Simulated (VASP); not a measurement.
# C (R-3m) in VASP: further runs, part 2 of 2

VASP 6.6.1. The steps go on from the part before.

## (4) Single point, r2SCAN

This run uses another cell than the first one, of 10.36 Å³/atom.

POSCAR

```
C
1.0
    1.2122844359      0.6999102107      8.1422094849
   -1.2122844359      0.6999102107      8.1422094849
    0.0000000000     -1.3998204213      8.1422094849
C
4
Direct
    0.9128300000      0.9128300000      0.9128300000
    0.2461500000      0.2461500000      0.2461500000
    0.7538500000      0.7538500000      0.7538500000
    0.0871700000      0.0871700000      0.0871700000
```

INCAR.step1

```
SYSTEM = C
PREC = Accurate
ENCUT = 520
ISMEAR = -1
SIGMA = 0.1
LREAL = .FALSE.
LASPH = .TRUE.
NELM = 80
NBANDS = 16
GGA = PE
ALGO = Normal
EDIFF = 1E-4
LWAVE = .TRUE.
LCHARG = .FALSE.
```

INCAR.step2

```
SYSTEM = C
PREC = Accurate
ENCUT = 520
EDIFF = 1E-7
ISMEAR = -1
SIGMA = 0.1
LREAL = .FALSE.
LASPH = .TRUE.
NELM = 80
ALGO = Normal
ISIF = 2
LWAVE = .FALSE.
LCHARG = .TRUE.
METAGGA = R2SCAN
LMIXTAU = .TRUE.
LELF = .TRUE.
LVHAR = .TRUE.
NBANDS = 16
ISTART = 1
```

KPOINTS

```
regular mesh
0
G
  11 11 11
  0 0 0
```

Potentials or basis: VASP PAW PBE potentials, release 64 (C).

Started as:

```console
$ cat potpaw_PBE.64/C/POTCAR > POTCAR
$ cp INCAR.step1 INCAR
$ mpirun -np 1 vasp_std > vasp.out
$ cp INCAR.step2 INCAR
$ mpirun -np 1 vasp_std > vasp.out
```

OUTCAR:

```text
SYSTEM = C
   PREC = Accurate
   ENCUT = 520
   EDIFF = 1E-7
   ISMEAR = -1
   LREAL = .FALSE.
   LASPH = .TRUE.
   NELM = 80
   ISIF = 2
   METAGGA = R2SCAN
   ISTART = 1

 ion  position               nearest neighbor table
   1  0.913  0.913  0.913-   2 1.40   2 1.40   2 1.40
   2  0.246  0.246  0.246-   1 1.40   1 1.40   1 1.40
   3  0.754  0.754  0.754-   4 1.40   4 1.40   4 1.40
   4  0.087  0.087  0.087-   3 1.40   3 1.40   3 1.40

  LATTYP: Found a trigonal (rhomboedric) cell.
 ALAT       =     8.2616634616
 COS(alpha) =     0.9569370225
[... 646 lines left out ...]
     16      16.3953      0.00000

 [... further k-points ...]
[... 5 lines left out ...]
  --------------------------------------------------------------------------------------
  -------------------------------------------------------------------------------------
  Total        3.9720945      3.9720657     -0.1883180      0.0000000     -0.0000000      0.0000000
  in kB      153.5287717    153.5276597     -7.2788379      0.0000000     -0.0000000      0.0000000
  external PRESSURE =      99.9258645 kB  Pullay stress =       0.0000000 kB

 VOLUME and BASIS-vectors are now :
 -----------------------------------------------------------------------------
  energy-cutoff  :      520.00
  volume of cell :       41.45
      direct lattice vectors                 reciprocal lattice vectors
     1.212284436  0.699910211  8.142209485     0.412444460  0.238125783  0.040938929
    -1.212284436  0.699910211  8.142209485    -0.412444460  0.238125783  0.040938929
     0.000000000 -1.399820421  8.142209485     0.000000000 -0.476251565  0.040938929

 POSITION                                       TOTAL-FORCE (eV/Angst)
 -----------------------------------------------------------------------------------
      0.00000      0.00000     22.29736         0.000000      0.000000      0.000135
      0.00000      0.00000      6.01261        -0.000000      0.000000      0.012014
      0.00000      0.00000     18.41401         0.000000     -0.000000     -0.012014
      0.00000      0.00000      2.12927        -0.000000     -0.000000     -0.000135
 -----------------------------------------------------------------------------------
    total drift:                               -0.000000      0.000000     -0.000000

  FREE ENERGIE OF THE ION-ELECTRON SYSTEM (eV)
  ---------------------------------------------------
  free  energy   TOTEN  =       -39.6688739152 eV

  energy  without entropy=      -39.6687084117  energy(sigma->0) =      -39.66879116
```

OUTCAR.step1:

```text
SYSTEM = C
   PREC = Accurate
   ENCUT = 520
   ISMEAR = -1
   LREAL = .FALSE.
   LASPH = .TRUE.
[... 685 lines left out ...]
      0.00000      0.00000      6.01261         0.000000      0.000000      0.017435
      0.00000      0.00000     18.41401         0.000000     -0.000000     -0.017435
      0.00000      0.00000      2.12927        -0.000000     -0.000000     -0.007180
 -----------------------------------------------------------------------------------
    total drift:                               -0.000000      0.000000     -0.000000

  FREE ENERGIE OF THE ION-ELECTRON SYSTEM (eV)
  ---------------------------------------------------
  free  energy   TOTEN  =       -36.8125923756 eV

  energy  without entropy=      -36.8123508147  energy(sigma->0) =      -36.81247160
```

OSZICAR.step1:

```text
N       E                     dE             d eps       ncg     rms          rms(c)
DAV:   1     0.461181915357E+02    0.46118E+02   -0.78064E+03  4680   0.907E+02
DAV:   2    -0.362317545007E+02   -0.82350E+02   -0.74633E+02  6512   0.195E+02
DAV:   3    -0.396738538507E+02   -0.34421E+01   -0.34190E+01  6336   0.389E+01
DAV:   4    -0.397074806151E+02   -0.33627E-01   -0.33617E-01  5800   0.465E+00
DAV:   5    -0.397080700432E+02   -0.58943E-03   -0.58940E-03  6208   0.581E-01    0.952E+00
DAV:   6    -0.375365499537E+02    0.21715E+01   -0.15598E+00  5520   0.756E+00    0.559E+00
DAV:   7    -0.367988132473E+02    0.73774E+00   -0.19623E+00  5568   0.856E+00    0.160E+00
DAV:   8    -0.368131977383E+02   -0.14384E-01   -0.76069E-02  5664   0.163E+00    0.265E-01
DAV:   9    -0.368122632485E+02    0.93449E-03   -0.16202E-03  6168   0.277E-01    0.128E-01
DAV:  10    -0.368125817184E+02   -0.31847E-03   -0.11096E-03  5368   0.205E-01    0.675E-02
DAV:  11    -0.368125923756E+02   -0.10657E-04   -0.30211E-05  4872   0.392E-02
   1 F= -.36812592E+02 E0= -.36812472E+02  d E =-.241561E-03
```

Wall time 58 min (1 thread of Intel Xeon Platinum 8488C (Sapphire Rapids), shared host); peak memory 0.62 GiB.

Results:

```yaml
Free_energy: -39.6689 eV
Pressure: 10.0 GPa
Largest_force: 0.012 eV/Å
```

Forces in eV/Å, atoms in the order of the input:
```
C    0.000  0.000  0.000
C    0.000  0.000  0.012
C    0.000  0.000 -0.012
C    0.000  0.000  0.000
```

Stress tensor (GPa, compression positive):
```
15.35  0.00  0.00
 0.00 15.35  0.00
 0.00  0.00 -0.73
```

Caveat: the stress differs along the axes, from -1 to 15 GPa; the PAW data sets were made with another functional, which shifts forces and pressure a little.

## (5) Summary

```tsv
cell	pressure (GPa)	largest force (eV/Å)
a = 8.114 Å, angles 16.9°, 4 atoms	25.8	0.01
a = 8.189 Å, angles 16.9°, 4 atoms	17.4	0.01
a = 8.262 Å, angles 16.9°, 4 atoms	10.0	0.01
```

Alike in all rows: task single point; level r2SCAN; potentials or basis VASP PAW PBE potentials, release 64 (C); no spin polarisation; k mesh 11 × 11 × 11; cutoff (eV) 520; smearing fermi-dirac 0.1 eV.

Caveats: the PAW data sets were made with another functional, which shifts forces and pressure a little; the stress differs along the axes, from -1 to 39 GPa (at least some runs); the stress differs along the axes, from -1 to 26 GPa (at least some runs); the stress differs along the axes, from -1 to 15 GPa (at least some runs).

Absolute energies hang on the potentials; compare differences alone.
